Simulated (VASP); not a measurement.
Wanted: the native input for a VASP 6.6.1 run.

```yaml
Task: relaxation of cell and atoms
Functional: r2SCAN
Potentials_or_basis: VASP PAW PBE potentials, release 64 (C, Ba_sv)
Cutoff: 600 eV
k_mesh: 6 × 6 × 6
Occupations: fermi-dirac, width 0.02 eV
Spin: no spin polarisation
Dipole_correction: no
Further_INCAR_settings: ALGO = Normal; EDIFF = 1e-06; IBRION = 2; EDIFFG = -0.005; NSW = 80; ISIF = 3
```

Crystal: Ba2C.

```
C Ba
1.0
     0.00000    3.51669    3.51669
     3.51669    0.00000    3.51669
     3.51669    3.51669    0.00000
C Ba
1 2
Direct
  0.00000 0.00000 0.00000
  0.25000 0.25000 0.25000
  0.75000 0.75000 0.75000
```

One way to write it, as run:

POSCAR

```
Ba2C
1.0
    0.0000000000      3.5166858892      3.5166858892
    3.5166858892      0.0000000000      3.5166858892
    3.5166858892      3.5166858892      0.0000000000
C Ba
1 2
Direct
    0.0000000000      0.0000000000      0.0000000000
    0.2500000000      0.2500000000      0.2500000000
    0.7500000000      0.7500000000      0.7500000000
```

INCAR.step1

```
  PREC = Accurate
  ENCUT = 600
  ISMEAR = -1
  SIGMA = 0.02
  LREAL = F
  LASPH = T
  NELM = 80
  GGA = PE
  ALGO = Normal
  EDIFF = 1E-4
  LWAVE = T
  LCHARG = F
```

INCAR.step2

```
  PREC = Accurate
  ENCUT = 600
  EDIFF = 1E-6
  ISMEAR = -1
  SIGMA = 0.02
  LREAL = F
  LASPH = T
  NELM = 80
  ALGO = Normal
  ISIF = 3
  LWAVE = F
  LCHARG = F
  METAGGA = R2SCAN
  LMIXTAU = T
  IBRION = 2
  NSW = 80
  EDIFFG = -0.005
  ISTART = 1
```

KPOINTS

```
Automatic mesh
0
Gamma
  6 6 6
```

Potentials or basis: VASP PAW PBE potentials, release 64 (C, Ba_sv).

Run with:

```bash
$ cat potpaw_PBE.64/C/POTCAR potpaw_PBE.64/Ba_sv/POTCAR > POTCAR
$ cp INCAR.step1 INCAR
$ mpirun -np 1 vasp_std > vasp.out
$ cp INCAR.step2 INCAR
$ mpirun -np 1 vasp_std > vasp.out
```

Results of the run:

```json
{
 "Relaxed volume": "29.73 Å³/atom",
 "Relaxed cell": "a = 5.015 Å, b = 5.015 Å, c = 5.015 Å, α = 60.00°, β = 60.00°, γ = 60.00°",
 "Space group after relaxing (to 0.1 Å)": "Fm-3m (No. 225)",
 "Energy gained by relaxing": "2.1 meV/atom",
 "Ionic steps": "2",
 "Pressure after relaxing": "0.0 GPa",
 "Band gap on the k mesh": "zero (filled and empty bands touch)"
}
```

Caveat: the structure was generated, so it needn't be the stable form of Ba2C; the PAW data sets were made with another functional, which shifts forces and pressure a little; spin-orbit coupling is left out, which moves the levels of the heavy elements.

Wall time 4.9 min on 1 thread of AMD EPYC (Zen 3), on a shared host, peak memory 0.24 GiB.
